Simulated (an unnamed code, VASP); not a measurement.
## BiSCl in VASP and in the unnamed code

Contents of INCAR:

```
SYSTEM = BiSCl
PREC     = Accurate       ! precision mode
ENCUT    = 400            ! plane-wave cutoff, eV
EDIFF    = 1E-6           ! SCF threshold, eV
ISMEAR   = 0              ! smearing method
SIGMA    = 0.01           ! smearing width, eV
LREAL    = .FALSE.        ! projectors in reciprocal space
LASPH    = .TRUE.         ! aspherical terms in the spheres
NELM     = 120            ! most SCF steps
ALGO     = Normal         ! electronic algorithm
ISIF     = 2              ! what is computed and relaxed
LWAVE    = .FALSE.        ! write WAVECAR
LCHARG   = .FALSE.        ! write CHGCAR
LDIPOL   = .TRUE.       
IDIPOL   = 3            
DIPOL    = 0.5 0.5 0.302
GGA      = PS             ! functional
NBANDS   = 21             ! bands
GGA_COMPAT= .FALSE.      
NELMDL   = -8
```

Contents of KPOINTS:

```
regular mesh
0
G
  6 6 1
  0 0 0
```

File POSCAR:

```
BiSCl
1.0
    4.0377623719      0.0000000000      0.0000000000
   -2.0188811859      3.4968047885      0.0000000000
    0.0000000000      0.0000000000     29.8220220616
Bi S Cl
1 1 1
Direct
    0.0000000000      0.0000000000      0.3056195676
    0.3333333333      0.6666666667      0.3530346253
    0.6666666667      0.3333333333      0.2467170105
```

Input for the unnamed code:

```yaml
crystal:
  lattice:
    - [4.0377623719, 0.0, 0.0]
    - [-2.0188811859, 3.4968047885, 0.0]
    - [0.0, 0.0, 29.8220220616]
  atoms:
    - { symbol: Bi, position: [0.0, 0.0, 0.3056195676] }
    - { symbol: S, position: [0.3333333333, 0.6666666667, 0.3530346253] }
    - { symbol: Cl, position: [0.6666666667, 0.3333333333, 0.2467170105] }
  periodic: [true, true, false]
kpoints:
  mp_grid: { grid: [6, 6, 1] }
hamiltonian:
  xc: pbesol
scf:
  occupations: { method: fixed }
  n_extra_bands: 4
output:
  forces: true
  stress: true
  eigenvalues: true
```

Alike in both runs: task single point; functional PBEsol; k mesh 6 × 6 × 1; no spin polarisation.

|  | VASP | unnamed code |
| --- | --- | --- |
| version | VASP 6.6.1 | unnamed code |
| potentials or method | VASP PAW PBE potentials, release 64 (Bi_d, S, Cl) | plane waves, PAW |
| plane-wave cutoff (eV) | 400 | 420 |
| occupations | gaussian, width 0.01 eV | fixed |
| valence electrons in the cell | 28 | 28 |

```tsv
	VASP	unnamed code	unnamed code less VASP
gap on the k mesh at the Fermi level (eV)	1.75	1.75	-0.002
rms of the force components (eV/Å)	0.060	0.061	+0.0010
```

VASP's potentials were made for PBE, not for PBEsol. Atom by atom the forces differ by 0.004 eV/Å (rms over components).

Spin-orbit coupling is off throughout.

Time and hardware:

|  | VASP | unnamed code |
| --- | --- | --- |
| wall time | not given | 3.8 s |
| run on | 1 core | 4 threads |
| processor | Intel Xeon 8259CL | Arm Neoverse N1 |
| launch command | `mpirun -np 1 vasp_std > vasp.out` | `dft run input.yaml --threads 4 --pin off --max-ram 4608MiB --backend cpu --events-out ev --progress --plain --runs-dir out` |

Each run was timed once on a shared host, so it is rough. A time includes anything else that the run computed. The unnamed code was a development build.
